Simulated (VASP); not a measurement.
# EuS (Fm-3m) in VASP: single point with PBE

Aim: the single point of EuS with PBE.

Everything below comes from runs of VASP 6.6.1. Logs are shortened: lines on timing, memory, paths and dates and some standing lists are left out, and cuts for length are marked.

## 1. The cell of the first run

The structure is cubic, space group Fm-3m (No. 225). The conventional cell has a = 5.957 Å, b = 5.957 Å, c = 5.957 Å, α = 90.00°, β = 90.00°, γ = 90.00°. Eu (site symmetry m-3m) has 6 S at 2.98 Å within 3.9 Å. S (site symmetry m-3m) has 6 Eu at 2.98 Å within 3.9 Å.

## 2. Single point, PBE, collinear spin, ferromagnetic start

The input, INCAR:

```
ALGO = Normal
EDIFF = 1E-6
ENCUT = 600
GGA = PE
GGA_COMPAT = False
ISIF = 2
ISMEAR = -1
ISPIN = 2
LASPH = True
LCHARG = True
LELF = True
LMAXMIX = 6
LORBIT = 11
LREAL = False
LVHAR = True
LWAVE = False
MAGMOM = 8.5 0
NBANDS = 22
NELM = 200
PREC = Accurate
SIGMA = 0.05
```

The input, KPOINTS:

```
k-points
0
Gamma
  8 8 8
```

The input, POSCAR:

```
EuS
1.0
    0.0000000000      2.9785018700      2.9785018700
    2.9785018700      0.0000000000      2.9785018700
    2.9785018700      2.9785018700      0.0000000000
Eu S
1 1
Direct
    0.5000000000      0.5000000000      0.5000000000
    0.0000000000      0.0000000000      0.0000000000
```

Potentials or basis: VASP PAW PBE potentials, release 64 (Eu, S).

On the command line:

```bash
cat potpaw_PBE.64/Eu/POTCAR potpaw_PBE.64/S/POTCAR > POTCAR
mpirun -np 1 vasp_std > vasp.out
```

OUTCAR:

```text
EDIFF = 1E-6
   ENCUT = 600
   GGA = PE
   ISIF = 2
   ISMEAR = -1
   ISPIN = 2
   LASPH = True
   LORBIT = 11
   LREAL = False
   NELM = 200
   PREC = Accurate

 ion  position               nearest neighbor table
   1  0.500  0.500  0.500-   2 2.98   2 2.98   2 2.98   2 2.98   2 2.98   2 2.98
   2  0.000  0.000  0.000-   1 2.98   1 2.98   1 2.98   1 2.98   1 2.98   1 2.98

  LATTYP: Found a face centered cubic cell.
 ALAT       =     5.9570037400

  Lattice vectors:

 A1 = (   0.0000000000,   2.9785018700,   2.9785018700)
 A2 = (   2.9785018700,   0.0000000000,   2.9785018700)
 A3 = (   2.9785018700,   2.9785018700,   0.0000000000)

Analysis of symmetry for initial positions (statically):
=====================================================================
 Subroutine PRICEL returns:
 Original cell was already a primitive cell.

 Routine SETGRP: Setting up the symmetry group for a
 face centered cubic supercell.

 Subroutine GETGRP returns: Found 48 space group operations
 (whereof 48 operations were pure point group operations)
 out of a pool of 48 trial point group operations.

The static configuration has the point symmetry O_h .

Analysis of symmetry for dynamics (positions and initial velocities):
=====================================================================
 Subroutine PRICEL returns:
 Original cell was already a primitive cell.

 Routine SETGRP: Setting up the symmetry group for a
 face centered cubic supercell.

 Subroutine GETGRP returns: Found 48 space group operations
 (whereof 48 operations were pure point group operations)
 out of a pool of 48 trial point group operations.

The dynamic configuration has the point symmetry O_h .

Analysis of structural, dynamic, and magnetic symmetry:
=====================================================================
 Subroutine PRICEL returns:
 Original cell was already a primitive cell.

 Routine SETGRP: Setting up the symmetry group for a
 face centered cubic supercell.

 Subroutine GETGRP returns: Found 48 space group operations
 (whereof 48 operations were pure point group operations)
 out of a pool of 48 trial point group operations.

The overall configuration has the point symmetry O_h .

 Subroutine INISYM returns: Found 48 space group operations
 (whereof 48 operations are pure point group operations),
 and found     1 'primitive' translations

[... 117 lines left out ...]
  Thomas-Fermi vector in A             =   2.375064
   LORBIT       =     11    0 simple, 1 ext, 2 COOP (PROOUT), +10 PAW based schemes
   GGA     = PE    functional components
   LHFCALC =     F    Hartree Fock is set to
   AEXX    =    0.0000 exact exchange contribution
   IVDW    =     0    specifies the selected vdW correction
   LEPSILON=     F    determine dielectric tensor
   LRPA    =     F    only Hartree local field effects (RPA)
 spin polarized calculation
  energy-cutoff  :      600.00
  volume of cell :       52.85
 maximum number of plane-waves:      1807
 NGX is ok and might be reduce to    36
   NGX = 17   NGY = 17   NGZ = 17

 number of electron      22.9999997 magnetization       6.9787593

 Free energy of the ion-electron system (eV)
  ---------------------------------------------------
  ext. energy  EPLUGINS =         0.00000000
  ---------------------------------------------------
  free energy    TOTEN  =       -19.90334701 eV

  energy without entropy =      -19.89265479  energy(sigma->0) =      -19.89800090

 E-fermi :   4.3176     XC(G=0):  -9.6366

 val. band max:        4.2538977732   @ k =   0.1250   0.1250   0.0000
 cond. band min:       4.3400470316   @ k =   0.3750   0.3750   0.0000
 fundamental gap:      0.0861492584
 Fermi energy:         4.3176073451

 spin component 1

 k-point     1 :       0.0000    0.0000    0.0000
  band No.  band energies     occupation
      1     -37.2195      1.00000
      2     -15.9310      1.00000
      3     -15.9310      1.00000
      4     -15.9310      1.00000
      5      -9.1814      1.00000
      6       1.5216      1.00000
[... 589 lines left out ...]
     21      10.4496      0.00000
     22      11.3836      0.00000

 [... further k-points ...]

 spin component 2

 k-point     1 :       0.0000    0.0000    0.0000
  band No.  band energies     occupation
      1     -34.1353      1.00000
      2     -13.6752      1.00000
      3     -13.6752      1.00000
      4     -13.6752      1.00000
      5      -9.1767      1.00000
      6       1.6707      1.00000
[... 589 lines left out ...]
     21      11.4594      0.00000
     22      12.2703      0.00000

 [... further k-points ...]

------------------------ aborting loop because EDIFF is reached ----------------------------------------

  FORCE on cell =-STRESS in cart. coord.  units (eV):
  Direction    XX          YY          ZZ          XY          YZ          ZX
  --------------------------------------------------------------------------------------
  -------------------------------------------------------------------------------------
  Total       -0.9003145     -0.9003145     -0.9003145      0.0000000      0.0000000      0.0000000
  in kB      -27.2948808    -27.2948808    -27.2948808      0.0000000      0.0000000      0.0000000
  external PRESSURE =     -27.2948808 kB  Pullay stress =       0.0000000 kB

 VOLUME and BASIS-vectors are now :
 -----------------------------------------------------------------------------
  energy-cutoff  :      600.00
  volume of cell :       52.85
      direct lattice vectors                 reciprocal lattice vectors
     0.000000000  2.978501870  2.978501870    -0.167869628  0.167869628  0.167869628
     2.978501870  0.000000000  2.978501870     0.167869628 -0.167869628  0.167869628
     2.978501870  2.978501870  0.000000000     0.167869628  0.167869628 -0.167869628

 POSITION                                       TOTAL-FORCE (eV/Angst)
 -----------------------------------------------------------------------------------
      2.97850      2.97850      2.97850        -0.000000     -0.000000     -0.000000
      0.00000      0.00000      0.00000         0.000000      0.000000      0.000000
 -----------------------------------------------------------------------------------
    total drift:                                0.000000      0.000000      0.000000

  FREE ENERGIE OF THE ION-ELECTRON SYSTEM (eV)
  ---------------------------------------------------
  free  energy   TOTEN  =       -19.9033470057 eV

  energy  without entropy=      -19.8926547897  energy(sigma->0) =      -19.89800090

 total charge

# of ion       s       p       d       f       tot
--------------------------------------------------
    1        2.027   5.756   0.306   6.654  14.743
    2        1.316   2.430   0.000   0.000   3.746
--------------------------------------------------
tot          3.343   8.186   0.306   6.654  18.489

 magnetization (x)

# of ion       s       p       d       f       tot
--------------------------------------------------
    1       -0.015  -0.113   0.092   6.624   6.588
    2       -0.007  -0.065   0.000   0.000  -0.072
--------------------------------------------------
tot         -0.022  -0.178   0.092   6.624   6.515
```

OSZICAR:

```text
N       E                     dE             d eps       ncg     rms          rms(c)
DAV:   1     0.149252736325E+03    0.14925E+03   -0.91395E+03  3610   0.456E+03
DAV:   2     0.833078934218E+01   -0.14092E+03   -0.12350E+03  3520   0.419E+02
DAV:   3    -0.142744095054E+02   -0.22605E+02   -0.22155E+02  3818   0.115E+02
DAV:   4    -0.171955965627E+02   -0.29212E+01   -0.29053E+01  4910   0.288E+01
DAV:   5    -0.173340843756E+02   -0.13849E+00   -0.13830E+00  3760   0.779E+00    0.275E+01
DAV:   6    -0.199831604702E+02   -0.26491E+01   -0.26762E+00  3442   0.183E+01    0.182E+01
DAV:   7    -0.199836142723E+02   -0.45380E-03   -0.22636E+00  4012   0.242E+01    0.109E+01
DAV:   8    -0.199414513450E+02    0.42163E-01   -0.17744E+00  3318   0.208E+01    0.881E+00
DAV:   9    -0.199164307478E+02    0.25021E-01   -0.15188E-01  4346   0.603E+00    0.199E+00
DAV:  10    -0.199027067109E+02    0.13724E-01   -0.96652E-02  3548   0.516E+00    0.135E+00
DAV:  11    -0.199036768961E+02   -0.97019E-03   -0.76011E-03  4504   0.678E-01    0.165E+00
DAV:  12    -0.199031863210E+02    0.49058E-03   -0.33098E-03  4490   0.874E-01    0.584E-01
DAV:  13    -0.199033365937E+02   -0.15027E-03   -0.10846E-03  4078   0.456E-01    0.283E-01
DAV:  14    -0.199033277195E+02    0.88742E-05   -0.16094E-04  4452   0.142E-01    0.185E-01
DAV:  15    -0.199033387064E+02   -0.10987E-04   -0.14281E-05  4238   0.325E-02    0.634E-02
DAV:  16    -0.199033427123E+02   -0.40059E-05   -0.36107E-06  3748   0.168E-02    0.345E-02
DAV:  17    -0.199033468608E+02   -0.41485E-05   -0.81811E-06  3786   0.380E-02    0.388E-02
DAV:  18    -0.199033470057E+02   -0.14488E-06   -0.14168E-06  2492   0.182E-02
   1 F= -.19903347E+02 E0= -.19898001E+02  d E =-.106922E-01  mag=     6.9788
```

stdout:

```text
POSCAR found type information on POSCAR EuS
 POSCAR found :  2 types and       2 ions
 scaLAPACK will be used
 LDA part: xc-table for (Slater+PW92), standard interpolation
 POSCAR, INCAR and KPOINTS ok, starting setup
 FFT: planning ... GRIDC
 FFT: planning ... GRID_SOFT
 FFT: planning ... GRID
 WAVECAR not read
 entering main loop
```

It took 2.7 min on 1 thread of Intel Xeon Platinum 8259CL at 2.50GHz (Skylake/Cascade Lake), shared host; peak memory 0.29 GiB.

What came out:

```
Free energy                                           : -19.9033 eV
Pressure                                              : -2.7 GPa
Band gap on the k mesh                                : zero (filled and empty bands overlap)
Net moment                                            : 6.98 μB per cell
Site moments                                          : Eu +6.59; S -0.07 μB
Valence electrons inside the program's atomic spheres : Eu 14.74; S 3.75
```

Levels at points of the mesh, in eV from the Fermi level:
Spin up:
| k point | band 12 | band 13 | band 14 | band 15 | band 16 | band 17 | band 18 | band 19 |
| --- | --- | --- | --- | --- | --- | --- | --- | --- |
| (0.00, 0.00, 0.00) | -0.28 | 0.03 | 0.03 | 0.03 | 0.77 | 1.05 | 1.05 | 1.05 |
| (0.50, 0.00, 0.00) | -0.32 | -0.32 | -0.29 | -0.28 | 2.91 | 3.19 | 3.61 | 3.61 |
| (0.50, 0.50, 0.00) | -0.34 | -0.34 | -0.30 | -0.11 | -0.11 | 3.05 | 3.19 | 4.48 |
Spin down:
| k point | band 6 | band 7 | band 8 | band 9 | band 10 | band 11 |
| --- | --- | --- | --- | --- | --- | --- |
| (0.00, 0.00, 0.00) | -2.65 | -2.65 | -2.65 | 1.40 | 1.81 | 1.81 |
| (0.50, 0.00, 0.00) | -5.16 | -3.77 | -3.77 | 2.83 | 4.00 | 4.07 |
| (0.50, 0.50, 0.00) | -3.78 | -3.00 | -3.00 | -0.18 | 3.90 | 3.92 |

Caveat: spin-orbit coupling is left out, which moves the levels of the heavy elements; a cell with one magnetic atom can't hold antiferromagnetic order, which such compounds often take; without U or exact exchange the f levels are misplaced, which can close gaps and shift moments and volumes. With open d or f shells a metallic result of PBE can be an artefact of self-interaction; +U or a hybrid may open a gap.
